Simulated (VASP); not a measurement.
Crystal: Ti2Be.

```xyz
3
Lattice="1.5359 0.8867 4.6388 -1.5359 0.8867 4.6388 0.0000 -1.7735 4.6388" Properties=species:S:1:pos:R:3 pbc="T T T"
Ti    0.0000    0.0000   10.4373
Ti    0.0000    0.0000    3.4791
Be    0.0000    0.0000    0.0000
```

- Program: VASP 6.6.1
- Task: relaxation of cell and atoms
- Functional: PBE
- Potentials or basis: VASP PAW PBE potentials, release 64 (Ti_sv, Be)
- Cutoff: 600 eV
- k mesh: 6 × 6 × 6
- Occupations: gaussian, width 0.1 eV
- Spin: no spin polarisation

At the start: pressure 39.1 GPa; volume 12.64 Å³/atom.

**Question.** How do energy, volume and symmetry change on relaxing?

**Answer.** Over 17 steps the energy falls by 698.5 meV/atom and the volume is 15.04 Å³/atom (+19.0 %); space group R-3m (No. 166, to 0.1 Å) before and after.

The path:
| step | energy change (eV) | largest force (eV/Å) | pressure (GPa) | volume (Å³) |
| --- | --- | --- | --- | --- |
| 1 | 0.0000 | 4.3254 | 39.09 | 37.91 |
| 2 | -0.9992 | 0.1167 | -15.31 | 57.46 |
| 3 | -1.5375 | 0.8711 | -4.24 | 48.55 |
| 4 | -1.5390 | 0.9335 | -3.56 | 48.21 |
| 5 | -1.5389 | 0.9750 | -3.08 | 47.99 |
| 6 | -1.7086 | 0.5457 | -1.65 | 46.66 |
| 7 | -1.8431 | 0.0728 | 1.97 | 44.66 |
| 8 | -1.8597 | 0.3242 | 4.48 | 43.67 |
| 9 | -1.9933 | 0.1557 | 0.34 | 45.13 |
| 10 | -2.0279 | 0.0368 | -6.05 | 48.08 |
| 11 | -2.0628 | 0.0753 | -3.49 | 46.76 |
| 12 | -2.0884 | 0.0503 | 0.17 | 45.09 |
| 13 | -2.0931 | 0.0519 | -0.94 | 45.54 |
| 14 | -2.0931 | 0.0523 | -1.00 | 45.57 |
| 15 | -2.0950 | 0.0580 | 0.24 | 45.06 |
| 16 | -2.0951 | 0.0571 | -0.04 | 45.17 |
| 17 | -2.0954 | 0.0213 | -0.01 | 45.13 |

Final structure:
```cif
data_structure
_symmetry_space_group_name_H-M 'P 1'
_symmetry_Int_Tables_number 1
_cell_length_a 6.3962
_cell_length_b 6.3962
_cell_length_c 6.3962
_cell_angle_alpha 26.257
_cell_angle_beta 26.257
_cell_angle_gamma 26.257
_cell_volume 45.13
loop_
_atom_site_label
_atom_site_type_symbol
_atom_site_fract_x
_atom_site_fract_y
_atom_site_fract_z
_atom_site_occupancy
Ti1 Ti 0.77296 0.77296 0.77296 1
Ti2 Ti 0.22704 0.22704 0.22704 1
Be1 Be 0.00000 0.00000 0.00000 1
```

Caveat: the k points lie up to 0.42 Å⁻¹ apart in the final cell, too coarse for converged energies and pressures of a metal; the volume moved by over 15 % at a fixed basis, so the end points are rough.

Time and hardware: the PBE cell relaxation behind this (3 atoms in its input) took 27 min on one MPI rank of virtual AMD Turin. Launch command: `mpirun -np 1 vasp_std > vasp.out`. The host was shared with other jobs.
